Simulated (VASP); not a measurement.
# InGa2As3 (Imm2) in VASP: single point with PBE

Aim: the single point of InGa2As3 with PBE.

All numbers are computed with VASP 6.6.1; they aren't measurements. Logs are shortened: lines on timing, memory, paths and dates and some standing lists are left out, and cuts for length are marked.

## Step 1: The cell of the first run

It takes space group Imm2 (No. 44, orthorhombic). The conventional cell has a = 4.101 Å, b = 12.323 Å, c = 5.828 Å, α = 90.00°, β = 90.00°, γ = 90.00°. Ga (site symmetry m) has 4 As at 2.45 to 2.48 Å within 3.2 Å. Within 3.2 Å of As (site symmetry m) lie 3 Ga at 2.46 to 2.48 Å and 1 In at 2.64 Å. Within 3.2 Å of As (site symmetry mm2) lie 2 Ga at 2.45 Å and 2 In at 2.61 Å. Within 3.4 Å of In (site symmetry mm2) lie 4 As at 2.61 to 2.64 Å.

## Step 2: Single point, PBE

Input file INCAR:

```
PREC = Accurate
ENCUT = 520
EDIFF = 1E-7
ISMEAR = -1
SIGMA = 0.02
LREAL = False
LASPH = True
NELM = 100
ALGO = Normal
ISIF = 2
LWAVE = False
LCHARG = False
GGA = PE
NBANDS = 36
```

Input file KPOINTS:

```
regular mesh
0
Gamma
  8 8 8
```

Input file POSCAR:

```
InGa2As3
1.0
   -2.0505567990      6.1616740776      2.9137567970
    2.0505567990     -6.1616740776      2.9137567970
    2.0505567990      6.1616740776     -2.9137567970
Ga As In
2 3 1
Direct
    0.6695360979      1.0005095567      0.6690265413
    0.3314830154      0.0005095567      0.3309734587
    0.4375258999      0.2626395095      0.1748863904
    0.0877531191      0.2626395095      0.8251136096
    0.7230737422      0.2230737422      0.5000000000
    0.0006281254      0.0006281254      0.0000000000
```

Potentials or basis: VASP PAW PBE potentials, release 64 (Ga_d, As, In_d).

Launch:

```
$ cat potpaw_PBE.64/Ga_d/POTCAR potpaw_PBE.64/As/POTCAR potpaw_PBE.64/In_d/POTCAR > POTCAR
$ mpirun -np 1 vasp_std > vasp.out
```

OUTCAR:

```text
PREC = Accurate
   ENCUT = 520
   EDIFF = 1E-7
   ISMEAR = -1
   LREAL = False
   LASPH = True
   NELM = 100
   ISIF = 2
   GGA = PE

 ion  position               nearest neighbor table
   1  0.670  0.001  0.669-   5 2.45   4 2.46   3 2.48   3 2.48
   2  0.331  0.001  0.331-   5 2.45   3 2.46   4 2.48   4 2.48
   3  0.438  0.263  0.175-   2 2.46   1 2.48   1 2.48   6 2.64
   4  0.088  0.263  0.825-   1 2.46   2 2.48   2 2.48   6 2.64
   5  0.723  0.223  0.500-   1 2.45   2 2.45   6 2.61   6 2.61
   6  0.001  0.001  0.000-   5 2.61   5 2.61   4 2.64   3 2.64

  LATTYP: Found a body centered orthorhombic cell.
 ALAT       =     4.1011135980
 B/A-ratio  =     1.4209588334
 C/A-ratio  =     3.0048785191

  Lattice vectors:

 A1 = (  -2.0505567990,   6.1616740776,  -2.9137567970)
 A2 = (   2.0505567990,   6.1616740776,   2.9137567970)
 A3 = (   2.0505567990,  -6.1616740776,  -2.9137567970)

Analysis of symmetry for initial positions (statically):
=====================================================================
 Subroutine PRICEL returns:
 Original cell was already a primitive cell.

 Routine SETGRP: Setting up the symmetry group for a
 body centered orthorhombic supercell.

 Subroutine GETGRP returns: Found  4 space group operations
 (whereof  4 operations were pure point group operations)
 out of a pool of  8 trial point group operations.

The static configuration has the point symmetry C_2v.

Analysis of symmetry for dynamics (positions and initial velocities):
=====================================================================
 Subroutine PRICEL returns:
 Original cell was already a primitive cell.

 Routine SETGRP: Setting up the symmetry group for a
 body centered orthorhombic supercell.

 Subroutine GETGRP returns: Found  4 space group operations
 (whereof  4 operations were pure point group operations)
 out of a pool of  8 trial point group operations.

The dynamic configuration has the point symmetry C_2v.

 Subroutine INISYM returns: Found  4 space group operations
 (whereof  4 operations are pure point group operations),
 and found     1 'primitive' translations

----------------------------------------------------------------------------------------

                                     Primitive cell

  volume of cell :     147.2597

  direct lattice vectors                    reciprocal lattice vectors
    -2.050556799  6.161674078  2.913756797     0.000000000  0.081146778  0.171599771
     2.050556799 -6.161674078  2.913756797     0.243836211  0.000000000  0.171599771
     2.050556799  6.161674078 -2.913756797     0.243836211  0.081146778  0.000000000

  length of vectors
     7.117653356  7.117653356  7.117653356     0.189819075  0.298165356  0.256984236

  position of ions in fractional coordinates (direct lattice)
     0.669536098  0.000509557  0.669026541
     0.331483015  0.000509557  0.330973459
     0.437525900  0.262639509  0.174886390
     0.087753119  0.262639509  0.825113610
     0.723073742  0.223073742  0.500000000
     0.000628125  0.000628125  0.000000000

  ion indices of the primitive-cell ions
   primitive index   ion index
                 1           1
                 2           2
                 3           3
                 4           4
                 5           5
                 6           6

----------------------------------------------------------------------------------------

 KPOINTS: regular mesh

Automatic generation of k-mesh.
 Grid dimensions read from file:
 generate k-points for:    8    8    8

 Generating k-lattice:

  Cartesian coordinates                     Fractional coordinates (reciprocal lattice)
     0.000000000  0.010143347  0.021449971     0.125000000 -0.000000000  0.000000000
     0.030479526  0.000000000  0.021449971    -0.000000000  0.125000000  0.000000000
     0.030479526  0.010143347  0.000000000     0.000000000  0.000000000  0.125000000

  Length of vectors
     0.023727384  0.037270669  0.032123029

  Shift w.r.t. Gamma in fractional coordinates (k-lattice)
     0.000000000  0.000000000  0.000000000

 Subroutine IBZKPT returns following result:
 ===========================================

 Found     95 irreducible k-points:

 Following reciprocal coordinates:
            Coordinates               Weight
  0.000000  0.000000  0.000000      1.000000
  0.125000 -0.000000  0.000000      4.000000
  0.250000 -0.000000  0.000000      4.000000
  0.375000 -0.000000  0.000000      4.000000
  0.500000 -0.000000  0.000000      2.000000
  0.000000  0.125000  0.000000      4.000000
[... 16 lines left out ...]
  0.125000  0.375000  0.000000      8.000000
  0.250000  0.375000  0.000000      8.000000
 [... further k-points ...]
   k-points           NKPTS =     95   k-points in BZ     NKDIM =     95   number of bands    NBANDS=     36
   number of dos      NEDOS =    301   number of ions     NIONS =      6
   total plane-waves  NPLWV = 157464
   dimension x,y,z NGX =    54 NGY =   54 NGZ =   54
   dimension x,y,z NGXF=   108 NGYF=  108 NGZF=  108
   ions per type =               2   3   1
   NGX,Y,Z   is equivalent  to a cutoff of  12.61, 12.61, 12.61 a.u.
   NGXF,Y,Z  is equivalent  to a cutoff of  25.23, 25.23, 25.23 a.u.
 SYSTEM =  unknown system
   PREC   = accura    normal or accurate (medium, high low for compatibility)
   ISTART =      0    job   : 0-new  1-cont  2-samecut
   ICHARG =      2    charge: 1-file 2-atom 10-const
   ISPIN  =      1    spin polarized calculation?
   LNONCOLLINEAR =      F non collinear calculations
   LSORBIT =      F    spin-orbit coupling
   LASPH  =      T    aspherical Exc in radial PAW
   ENCUT  =  520.0 eV  38.22 Ry    6.18 a.u.  13.23 13.23 13.23*2*pi/ulx,y,z
   NELM   =    100;   NELMIN=  2; NELMDL= -5     # of ELM steps
   EDIFF  = 0.1E-06   stopping-criterion for ELM
   LREAL  =      F    real-space projection
   EDIFFG = 0.1E-05   stopping-criterion for IOM
   NSW    =      0    number of steps for IOM
   IBRION =     -1    ionic relax: 0-MD 1-quasi-New 2-CG
   NFREE  =      0    steps in history (QN), initial steepest desc. (CG)
   ISIF   =      2    stress and relaxation
   ISYM   =      2    0-nonsym 1-usesym 2-fastsym
   POTIM  = 0.5000    time-step for ionic-motion
   TEBEG  =    0.0;   TEEND  =   0.0 temperature during run
   PSTRESS=    0.0 pullay stress
   NELECT =      54.0000    total number of electrons
   NUPDOWN=      -1.0000    fix difference up-down
   EMIN   =  10.00;   EMAX   =-10.00  energy-range for DOS
   EFERMI =   0.00;   METHOD = LEGACY
   ISMEAR =    -1;   SIGMA  =   0.02  broadening in eV -4-tet -1-fermi 0-gaus
   EFERMI_NEDOS =   21; number of points for ismear=-14 and -15
   IALGO  =     38    algorithm
   IMIX   =      4    mixing-type and parameters
     AMIX     =   0.40;   BMIX     =  1.00
     AMIX_MAG =   1.60;   BMIX_MAG =  1.00
  volume/ion in A,a.u.               =      24.54       165.63
  Fermi-wavevector in a.u.,A,eV,Ry     =   1.171777  2.214337 18.681620  1.373060
  Thomas-Fermi vector in A             =   2.308215
   LORBIT       =      0    0 simple, 1 ext, 2 COOP (PROOUT), +10 PAW based schemes
   GGA     = PE    functional components
[... 5 lines left out ...]
 non-spin polarized calculation
  energy-cutoff  :      520.00
  volume of cell :      147.26
 maximum number of plane-waves:      3995
 NGX is ok and might be reduce to    54
   NGX = 27   NGY = 27   NGZ = 27

 number of electron      53.9999998 magnetization

 Free energy of the ion-electron system (eV)
  ---------------------------------------------------
  ext. energy  EPLUGINS =         0.00000000
  ---------------------------------------------------
  free energy    TOTEN  =       -24.15386051 eV

  energy without entropy =      -24.15374113  energy(sigma->0) =      -24.15380082

 E-fermi :   4.1352     XC(G=0):  -9.3621

 val. band max:        4.1014059089   @ k =   0.0000   0.0000   0.0000
 cond. band min:       4.1542532722   @ k =   0.0000   0.0000   0.0000
 fundamental gap:      0.0528473632
 Fermi energy:         4.1352384845

 k-point     1 :       0.0000    0.0000    0.0000
  band No.  band energies     occupation
      1     -10.8007      2.00000
      2     -10.7889      2.00000
      3     -10.7260      2.00000
      4     -10.7224      2.00000
      5     -10.7168      2.00000
      6     -10.6993      2.00000
[... 28 lines left out ...]
     35       9.9549      0.00000
     36      11.0227      0.00000

 k-point     2 :       0.1250   -0.0000    0.0000
  band No.  band energies     occupation
      1     -10.7996      2.00000
      2     -10.7884      2.00000
      3     -10.7262      2.00000
      4     -10.7215      2.00000
      5     -10.7192      2.00000
      6     -10.7004      2.00000
[... 28 lines left out ...]
     35       9.4380      0.00000
     36      10.3431      0.00000

 k-point     3 :       0.2500   -0.0000    0.0000
  band No.  band energies     occupation
      1     -10.7965      2.00000
      2     -10.7866      2.00000
      3     -10.7318      2.00000
      4     -10.7208      2.00000
      5     -10.7191      2.00000
      6     -10.7035      2.00000
[... 28 lines left out ...]
     35       8.8473      0.00000
     36       9.5406      0.00000

 k-point     4 :       0.3750   -0.0000    0.0000
  band No.  band energies     occupation
      1     -10.7938      2.00000
      2     -10.7820      2.00000
      3     -10.7429      2.00000
      4     -10.7197      2.00000
      5     -10.7158      2.00000
      6     -10.7076      2.00000
[... 28 lines left out ...]
     35       9.3867      0.00000
     36       9.4179      0.00000

 k-point     5 :       0.5000   -0.0000    0.0000
  band No.  band energies     occupation
      1     -10.7930      2.00000
      2     -10.7779      2.00000
      3     -10.7494      2.00000
      4     -10.7191      2.00000
      5     -10.7120      2.00000
      6     -10.7117      2.00000
[... 655 lines left out ...]
 k-point    22 :      -0.0000    0.3750    0.0000
  band No.  band energies     occupation
      1     -10.7951      2.00000
      2     -10.7936      2.00000
      3     -10.7595      2.00000
      4     -10.7138      2.00000
      5     -10.7098      2.00000
      6     -10.7011      2.00000
[... 28 lines left out ...]
     35      10.5058      0.00000
     36      10.5875      0.00000

 k-point    23 :       0.1250    0.3750    0.0000
  band No.  band energies     occupation
      1     -10.7950      2.00000
      2     -10.7898      2.00000
      3     -10.7634      2.00000
      4     -10.7137      2.00000
      5     -10.7098      2.00000
      6     -10.7018      2.00000
[... 28 lines left out ...]
     35       9.2837      0.00000
     36       9.8684      0.00000

 k-point    24 :       0.2500    0.3750    0.0000
  band No.  band energies     occupation
      1     -10.7967      2.00000
      2     -10.7888      2.00000
      3     -10.7656      2.00000
      4     -10.7121      2.00000
      5     -10.7080      2.00000
      6     -10.7019      2.00000
[... 28 lines left out ...]
     35       9.3218      0.00000
     36       9.5818      0.00000

 [... further k-points ...]
[... 5 lines left out ...]
  --------------------------------------------------------------------------------------
  -------------------------------------------------------------------------------------
  Total        2.3963813      2.4003013      2.3899566      0.0000000      0.0000000      0.0000000
  in kB       26.0725011     26.1151500     26.0025999      0.0000000      0.0000000      0.0000000
  external PRESSURE =      26.0634170 kB  Pullay stress =       0.0000000 kB

 VOLUME and BASIS-vectors are now :
 -----------------------------------------------------------------------------
  energy-cutoff  :      520.00
  volume of cell :      147.26
      direct lattice vectors                 reciprocal lattice vectors
    -2.050556799  6.161674078  2.913756797     0.000000000  0.081146778  0.171599771
     2.050556799 -6.161674078  2.913756797     0.243836211  0.000000000  0.171599771
     2.050556799  6.161674078 -2.913756797     0.243836211  0.081146778  0.000000000

 POSITION                                       TOTAL-FORCE (eV/Angst)
 -----------------------------------------------------------------------------------
      0.00000      8.24465      0.00297        -0.000000      0.000069     -0.020262
      0.00000      4.07870      0.00297        -0.000000     -0.000069     -0.020262
     -0.00000      2.15519      1.53054         0.000000     -0.027162      0.000948
      2.05056      4.00649     -1.38322        -0.000000      0.027162      0.000948
      0.00000      6.16167      1.29997         0.000000     -0.000000      0.011631
      0.00000      0.00000      0.00366        -0.000000     -0.000000      0.026995
 -----------------------------------------------------------------------------------
    total drift:                                0.000001     -0.000001     -0.000147

  FREE ENERGIE OF THE ION-ELECTRON SYSTEM (eV)
  ---------------------------------------------------
  free  energy   TOTEN  =       -24.1538605108 eV

  energy  without entropy=      -24.1537411277  energy(sigma->0) =      -24.15380082
```

Run time: 30 min. Hardware: 1 thread of Oxide Virtual Turin-like, shared host; peak memory 0.69 GiB.

What came out:

| Property | Result |
| --- | --- |
| Free energy | -24.1539 eV |
| Pressure | 2.6 GPa |
| Largest force | 0.027 eV/Å |
| Band gap on the k mesh | 0.05 eV, direct |

Forces in eV/Å, atoms in the order of the input:
```
Ga   0.000  0.000 -0.020
Ga   0.000  0.000 -0.020
As   0.000 -0.027  0.001
As   0.000  0.027  0.001
As   0.000  0.000  0.012
In   0.000  0.000  0.027
```

Levels at points of the mesh, in eV from the valence-band top:
```tsv
k point	band 25	band 26	band 27	band 28	band 29	band 30
(0.00, 0.00, 0.00)	-0.10	-0.07	0.00	0.05	1.84	2.61
(0.50, 0.00, 0.00)	-1.54	-1.09	-0.83	0.86	2.16	2.61
(0.00, 0.50, 0.00)	-2.33	-1.12	-1.10	0.87	3.24	3.47
(0.50, 0.50, 0.00)	-2.55	-1.93	-1.90	1.44	1.71	3.11
(0.50, 0.50, 0.50)	-1.77	-0.72	-0.30	1.35	1.70	2.02
```

Caveat: spin-orbit coupling is left out, which moves the levels of the heavy elements.
